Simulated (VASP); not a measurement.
A run of VASP 6.6.1:

File INCAR:

```
ALGO = Normal
EDIFF = 1E-6
ENCUT = 500
GGA = PE
GGA_COMPAT = F
ISIF = 2
ISMEAR = -1
LASPH = T
LCHARG = F
LREAL = F
LWAVE = F
NBANDS = 14
NELM = 120
PREC = Accurate
SIGMA = 0.1
```

KPOINTS

```
k-points
0
Gamma
  11 11 11
```

Contents of POSCAR:

```
I
1.0
    0.0000000000      3.0526233157      3.0526233157
    3.0526233157      0.0000000000      3.0526233157
    3.0526233157      3.0526233157      0.0000000000
I
2
Direct
   -0.1250000000     -0.1250000000     -0.1250000000
    0.1250000000      0.1250000000      0.1250000000
```

Potentials or basis: VASP PAW PBE potentials, release 64 (I).

Command:

```bash
$ cat potpaw_PBE.64/I/POTCAR > POTCAR
$ mpirun -np 1 vasp_std > vasp.out
```

Hardware: 1 thread of Intel Xeon 8481C, on a shared host.

**Question.** How long does it take, and how much memory?

**Answer.** It took 19 s on 1 thread of Intel Xeon 8481C (shared host), peak memory 0.19 GiB. Counts: scf iterations 10, k points 56.
